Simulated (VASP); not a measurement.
# TiAl (Pm-3m) in VASP: single point with LDA

Aim: the single point of TiAl with LDA.

Everything below comes from runs of VASP 6.6.1. Logs are shortened: lines on timing, memory, paths and dates and some standing lists are left out, and cuts for length are marked.

### 1 The cell of the first run

The structure is cubic, space group Pm-3m (No. 221). The conventional cell has a = 3.060 Å, b = 3.060 Å, c = 3.060 Å, α = 90.00°, β = 90.00°, γ = 90.00°. Ti (site symmetry m-3m) has 8 Al at 2.65 Å and 6 Ti at 3.06 Å within 3.5 Å. Within 3.5 Å of Al (site symmetry m-3m) lie 8 Ti at 2.65 Å and 6 Al at 3.06 Å.

### 2 Single point, LDA (14.33 Å³/atom)

The input, INCAR:

```
PREC = Accurate ; ENCUT = 500
EDIFF = 1E-6 ; ISMEAR = 0
SIGMA = 0.1 ; LREAL = F
LASPH = T ; NELM = 120
ALGO = Normal ; ISIF = 2
LWAVE = F ; LCHARG = F
GGA = CA ; NBANDS = 14
GGA_COMPAT = F
```

The input, KPOINTS:

```
regular mesh
0
Gamma
  14 14 14
```

The input, POSCAR:

```
TiAl
1.0
    3.0604294040      0.0000000000      0.0000000000
    0.0000000000      3.0604294040      0.0000000000
    0.0000000000      0.0000000000      3.0604294040
Ti Al
1 1
Direct
    0.0000000000      0.0000000000      0.0000000000
    0.5000000000      0.5000000000      0.5000000000
```

Potentials or basis: VASP PAW LDA potentials, release 64 (Ti_sv, Al).

Launch:

```console
$ cat potpaw_LDA.64/Ti_sv/POTCAR potpaw_LDA.64/Al/POTCAR > POTCAR
$ mpirun -np 1 vasp_std > vasp.out
```

OUTCAR:

```text
PREC = Accurate
   ENCUT = 500
   EDIFF = 1E-6
   ISMEAR = 0
   LREAL = F
   LASPH = T
   NELM = 120
   ISIF = 2
   GGA = CA

 ion  position               nearest neighbor table
   1  0.000  0.000  0.000-   2 2.65   2 2.65   2 2.65   2 2.65   2 2.65   2 2.65   2 2.65   2 2.65

   2  0.500  0.500  0.500-   1 2.65   1 2.65   1 2.65   1 2.65   1 2.65   1 2.65   1 2.65   1 2.65

  LATTYP: Found a simple cubic cell.
 ALAT       =     3.0604294040

  Lattice vectors:

 A1 = (   3.0604294040,   0.0000000000,   0.0000000000)
 A2 = (   0.0000000000,   3.0604294040,   0.0000000000)
 A3 = (   0.0000000000,   0.0000000000,   3.0604294040)

Analysis of symmetry for initial positions (statically):
=====================================================================
 Subroutine PRICEL returns:
 Original cell was already a primitive cell.

 Routine SETGRP: Setting up the symmetry group for a
 simple cubic supercell.

 Subroutine GETGRP returns: Found 48 space group operations
 (whereof 48 operations were pure point group operations)
 out of a pool of 48 trial point group operations.

The static configuration has the point symmetry O_h .

Analysis of symmetry for dynamics (positions and initial velocities):
=====================================================================
 Subroutine PRICEL returns:
 Original cell was already a primitive cell.

 Routine SETGRP: Setting up the symmetry group for a
 simple cubic supercell.

 Subroutine GETGRP returns: Found 48 space group operations
 (whereof 48 operations were pure point group operations)
 out of a pool of 48 trial point group operations.

The dynamic configuration has the point symmetry O_h .

 Subroutine INISYM returns: Found 48 space group operations
 (whereof 48 operations are pure point group operations),
 and found     1 'primitive' translations

----------------------------------------------------------------------------------------

                                     Primitive cell

  volume of cell :      28.6647

  direct lattice vectors                    reciprocal lattice vectors
     3.060429404  0.000000000  0.000000000     0.326751533  0.000000000  0.000000000
     0.000000000  3.060429404  0.000000000     0.000000000  0.326751533  0.000000000
     0.000000000  0.000000000  3.060429404     0.000000000  0.000000000  0.326751533

  length of vectors
     3.060429404  3.060429404  3.060429404     0.326751533  0.326751533  0.326751533

  position of ions in fractional coordinates (direct lattice)
     0.000000000  0.000000000  0.000000000
     0.500000000  0.500000000  0.500000000

  ion indices of the primitive-cell ions
   primitive index   ion index
                 1           1
                 2           2

----------------------------------------------------------------------------------------

 KPOINTS: regular mesh

Automatic generation of k-mesh.
 Grid dimensions read from file:
 generate k-points for:   14   14   14

 Generating k-lattice:

  Cartesian coordinates                     Fractional coordinates (reciprocal lattice)
     0.023339395  0.000000000  0.000000000     0.071428571  0.000000000  0.000000000
     0.000000000  0.023339395  0.000000000     0.000000000  0.071428571  0.000000000
     0.000000000  0.000000000  0.023339395     0.000000000  0.000000000  0.071428571

  Length of vectors
     0.023339395  0.023339395  0.023339395

  Shift w.r.t. Gamma in fractional coordinates (k-lattice)
     0.000000000  0.000000000  0.000000000

 Subroutine IBZKPT returns following result:
 ===========================================

 Found    120 irreducible k-points:

 Following reciprocal coordinates:
            Coordinates               Weight
  0.000000  0.000000  0.000000      1.000000
  0.071429  0.000000  0.000000      6.000000
  0.142857  0.000000  0.000000      6.000000
  0.214286  0.000000  0.000000      6.000000
  0.285714  0.000000  0.000000      6.000000
  0.357143  0.000000  0.000000      6.000000
[... 16 lines left out ...]
  0.285714  0.214286  0.000000     24.000000
  0.357143  0.214286  0.000000     24.000000
 [... further k-points ...]
   k-points           NKPTS =    120   k-points in BZ     NKDIM =    120   number of bands    NBANDS=     14
   number of dos      NEDOS =    301   number of ions     NIONS =      2
   total plane-waves  NPLWV =  13824
   dimension x,y,z NGX =    24 NGY =   24 NGZ =   24
   dimension x,y,z NGXF=    48 NGYF=   48 NGZF=   48
   ions per type =               1   1
   NGX,Y,Z   is equivalent  to a cutoff of  13.04, 13.04, 13.04 a.u.
   NGXF,Y,Z  is equivalent  to a cutoff of  26.07, 26.07, 26.07 a.u.
 SYSTEM =  unknown system
   PREC   = accura    normal or accurate (medium, high low for compatibility)
   ISTART =      0    job   : 0-new  1-cont  2-samecut
   ICHARG =      2    charge: 1-file 2-atom 10-const
   ISPIN  =      1    spin polarized calculation?
   LNONCOLLINEAR =      F non collinear calculations
   LSORBIT =      F    spin-orbit coupling
   LASPH  =      T    aspherical Exc in radial PAW
   ENCUT  =  500.0 eV  36.75 Ry    6.06 a.u.   5.58  5.58  5.58*2*pi/ulx,y,z
   NELM   =    120;   NELMIN=  2; NELMDL= -5     # of ELM steps
   EDIFF  = 0.1E-05   stopping-criterion for ELM
   LREAL  =      F    real-space projection
   EDIFFG = 0.1E-04   stopping-criterion for IOM
   NSW    =      0    number of steps for IOM
   IBRION =     -1    ionic relax: 0-MD 1-quasi-New 2-CG
   NFREE  =      0    steps in history (QN), initial steepest desc. (CG)
   ISIF   =      2    stress and relaxation
   ISYM   =      2    0-nonsym 1-usesym 2-fastsym
   POTIM  = 0.5000    time-step for ionic-motion
   TEBEG  =    0.0;   TEEND  =   0.0 temperature during run
   PSTRESS=    0.0 pullay stress
   NELECT =      15.0000    total number of electrons
   NUPDOWN=      -1.0000    fix difference up-down
   EMIN   =  10.00;   EMAX   =-10.00  energy-range for DOS
   EFERMI =   0.00;   METHOD = LEGACY
   ISMEAR =     0;   SIGMA  =   0.10  broadening in eV -4-tet -1-fermi 0-gaus
   EFERMI_NEDOS =   21; number of points for ismear=-14 and -15
   IALGO  =     38    algorithm
   IMIX   =      4    mixing-type and parameters
     AMIX     =   0.40;   BMIX     =  1.00
     AMIX_MAG =   1.60;   BMIX_MAG =  1.00
  volume/ion in A,a.u.               =      14.33        96.72
  Fermi-wavevector in a.u.,A,eV,Ry     =   1.319237  2.492997 23.679399  1.740387
  Thomas-Fermi vector in A             =   2.449150
   LORBIT       =      0    0 simple, 1 ext, 2 COOP (PROOUT), +10 PAW based schemes
   GGA     = CA    functional components
   LHFCALC =     F    Hartree Fock is set to
   AEXX    =    0.0000 exact exchange contribution
   IVDW    =     0    specifies the selected vdW correction
   LEPSILON=     F    determine dielectric tensor
   LRPA    =     F    only Hartree local field effects (RPA)
 non-spin polarized calculation
 Gauss-broadening in eV      SIGMA  =   0.10
  energy-cutoff  :      500.00
  volume of cell :       28.66
 maximum number of plane-waves:       740
 NGX is ok and might be reduce to    24

 number of electron      15.0000010 magnetization

 Free energy of the ion-electron system (eV)
  ---------------------------------------------------
  ext. energy  EPLUGINS =         0.00000000
  ---------------------------------------------------
  free energy    TOTEN  =       -13.25501354 eV

  energy without entropy =      -13.24386297  energy(sigma->0) =      -13.24943826

 E-fermi :   9.7843     XC(G=0): -11.8220

 val. band max:        9.7795668184   @ k =   0.2857   0.2857   0.0000
 cond. band min:       9.7890337200   @ k =   0.5000   0.0714   0.0000
 fundamental gap:      0.0094669016
 Fermi energy:         9.7843196277

 k-point     1 :       0.0000    0.0000    0.0000
  band No.  band energies     occupation
      1     -46.1832      2.00000
      2     -22.7544      2.00000
      3     -22.7544      2.00000
      4     -22.7544      2.00000
      5       0.0898      2.00000
      6       8.0795      2.00000
      7       8.0795      2.00000
      8      11.8025      0.00000
      9      11.8025      0.00000
     10      11.8025      0.00000
     11      14.7875      0.00000
     12      14.7875      0.00000
     13      14.7875      0.00000
     14      19.3533      0.00000

 k-point     2 :       0.0714    0.0000    0.0000
  band No.  band energies     occupation
      1     -46.1819      2.00000
      2     -22.7680      2.00000
      3     -22.7532      2.00000
      4     -22.7532      2.00000
      5       0.1799      2.00000
      6       8.0490      2.00000
      7       8.1214      2.00000
      8      11.6415      0.00000
      9      11.6415      0.00000
     10      11.8144      0.00000
     11      14.4299      0.00000
     12      15.0087      0.00000
     13      15.0087      0.00000
     14      19.2108      0.00000

 k-point     3 :       0.1429    0.0000    0.0000
  band No.  band energies     occupation
      1     -46.1782      2.00000
      2     -22.8059      2.00000
      3     -22.7499      2.00000
      4     -22.7499      2.00000
      5       0.4467      2.00000
      6       7.9106      2.00000
      7       8.2426      2.00000
      8      11.2691      0.00000
      9      11.2691      0.00000
     10      11.8478      0.00000
     11      13.7277      0.00000
     12      15.5644      0.00000
     13      15.5644      0.00000
     14      18.8135      0.00000
[... 324 lines left out ...]
 k-point    23 :       0.2857    0.2143    0.0000
  band No.  band energies     occupation
      1     -46.1571      2.00000
      2     -22.9070      2.00000
      3     -22.8410      2.00000
      4     -22.7303      2.00000
      5       2.1510      2.00000
      6       7.2992      2.00000
      7       8.2146      2.00000
      8       9.8653      0.25227
      9      10.6029      0.00000
     10      11.2328      0.00000
     11      13.3352      0.00000
     12      15.0832      0.00000
     13      18.2214      0.00000
     14      18.3342      0.00000

 k-point    24 :       0.3571    0.2143    0.0000
  band No.  band energies     occupation
      1     -46.1518      2.00000
      2     -22.9589      2.00000
      3     -22.8350      2.00000
      4     -22.7255      2.00000
      5       2.7983      2.00000
      6       6.4819      2.00000
      7       8.5117      2.00000
      8       9.7094      1.71088
      9      10.3554      0.00000
     10      11.2823      0.00000
     11      13.1847      0.00000
     12      15.5782      0.00000
     13      17.8801      0.00000
     14      18.9281      0.00000

 [... further k-points ...]

------------------------ aborting loop because EDIFF is reached ----------------------------------------

  FORCE on cell =-STRESS in cart. coord.  units (eV):
  Direction    XX          YY          ZZ          XY          YZ          ZX
  --------------------------------------------------------------------------------------
  -------------------------------------------------------------------------------------
  Total        1.5879920      1.5879920      1.5879920     -0.0000000     -0.0000000     -0.0000000
  in kB       88.7588749     88.7588749     88.7588749     -0.0000000     -0.0000000     -0.0000000
  external PRESSURE =      88.7588749 kB  Pullay stress =       0.0000000 kB

 VOLUME and BASIS-vectors are now :
 -----------------------------------------------------------------------------
  energy-cutoff  :      500.00
  volume of cell :       28.66
      direct lattice vectors                 reciprocal lattice vectors
     3.060429404  0.000000000  0.000000000     0.326751533  0.000000000  0.000000000
     0.000000000  3.060429404  0.000000000     0.000000000  0.326751533  0.000000000
     0.000000000  0.000000000  3.060429404     0.000000000  0.000000000  0.326751533

 POSITION                                       TOTAL-FORCE (eV/Angst)
 -----------------------------------------------------------------------------------
      0.00000      0.00000      0.00000         0.000000      0.000000      0.000000
      1.53021      1.53021      1.53021         0.000000      0.000000      0.000000
 -----------------------------------------------------------------------------------
    total drift:                                0.000000      0.000000      0.000000

  FREE ENERGIE OF THE ION-ELECTRON SYSTEM (eV)
  ---------------------------------------------------
  free  energy   TOTEN  =       -13.2550135410 eV

  energy  without entropy=      -13.2438629722  energy(sigma->0) =      -13.24943826
```

Run time: 17 s. Hardware: 1 thread of Intel Xeon 8481C, shared host; peak memory 0.16 GiB.

Results:

```
Free energy            : -13.2550 eV
Pressure               : 8.9 GPa
Band gap on the k mesh : zero (an odd number of electrons rules out a gap without spin polarisation)
```

Levels at points of the mesh, in eV from the Fermi level:
```tsv
k point	band 4	band 5	band 6	band 7	band 8	band 9	band 10	band 11
(0.00, 0.00, 0.00)	-32.54	-9.69	-1.70	-1.70	2.02	2.02	2.02	5.00
(0.50, 0.00, 0.00)	-32.51	-6.10	-5.45	-0.67	0.13	0.13	2.27	3.51
(0.50, 0.50, 0.00)	-32.49	-5.33	-2.02	-2.02	-1.59	0.72	0.72	3.19
(0.50, 0.50, 0.50)	-32.73	-3.45	-3.45	-3.45	1.26	3.26	3.26	3.35
```

Caveat: the cell stands under pressure.
